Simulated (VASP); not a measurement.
Set up this calculation in VASP 6.6.1, as the native input.

```yaml
Task: single point
Functional: r2SCAN
Potentials_or_basis: VASP PAW PBE potentials, release 64 (Zr_sv, B)
Cutoff: 520 eV
k_mesh: 8 × 8 × 8
Occupations: gaussian, width 0.05 eV
Spin: no spin polarisation
Dipole_correction: no
Further_INCAR_settings: ALGO = Normal; EDIFF = 1e-07; NBANDS = 16
```

ZrB2:

```xyz
3
Lattice="3.1692 0.0000 0.0000 -1.5846 2.7446 0.0000 0.0000 0.0000 3.5462" Properties=species:S:1:pos:R:3 pbc="T T T"
Zr    0.0000    0.0000    0.0000
B     0.0000    1.8297    1.7731
B     1.5846    0.9149    1.7731
```

One way to write it, as run:

POSCAR

```
ZrB2
1.0
    3.1692125996      0.0000000000      0.0000000000
   -1.5846062998      2.7446186212      0.0000000000
    0.0000000000      0.0000000000      3.5462164586
Zr B
1 2
Direct
    0.0000000000      0.0000000000      0.0000000000
    0.3333333333      0.6666666667      0.5000000000
    0.6666666667      0.3333333333      0.5000000000
```

INCAR.step1

```
  PREC = Accurate
  ENCUT = 520
  ISMEAR = 0
  SIGMA = 0.05
  LREAL = F
  LASPH = T
  NELM = 60
  NBANDS = 16
  GGA = PE
  ALGO = Normal
  EDIFF = 1E-4
  LWAVE = T
  LCHARG = F
```

INCAR.step2

```
  PREC = Accurate
  ENCUT = 520
  EDIFF = 1E-7
  ISMEAR = 0
  SIGMA = 0.05
  LREAL = F
  LASPH = T
  NELM = 60
  ALGO = Normal
  ISIF = 2
  LWAVE = F
  LCHARG = F
  METAGGA = R2SCAN
  LMIXTAU = T
  NBANDS = 16
  ISTART = 1
```

KPOINTS

```
Automatic mesh
0
Gamma
  8 8 8
```

Potentials or basis: VASP PAW PBE potentials, release 64 (Zr_sv, B).

Launch:

```sh
$ cat potpaw_PBE.64/Zr_sv/POTCAR potpaw_PBE.64/B/POTCAR > POTCAR
$ cp INCAR.step1 INCAR
$ mpirun -np 1 vasp_std > vasp.out
$ cp INCAR.step2 INCAR
$ mpirun -np 1 vasp_std > vasp.out
```

Results of the run:

The pressure is 0.1 GPa and the band gap on the k mesh is zero (bands 9 and 10 overlap by 0.68 eV).

Caveat: the PAW data sets were made with another functional, which shifts forces and pressure a little.

Wall time 34 s on 1 thread of Intel(R) Xeon(R) 6975P-C (Granite Rapids), on a shared host, peak memory 0.16 GiB.
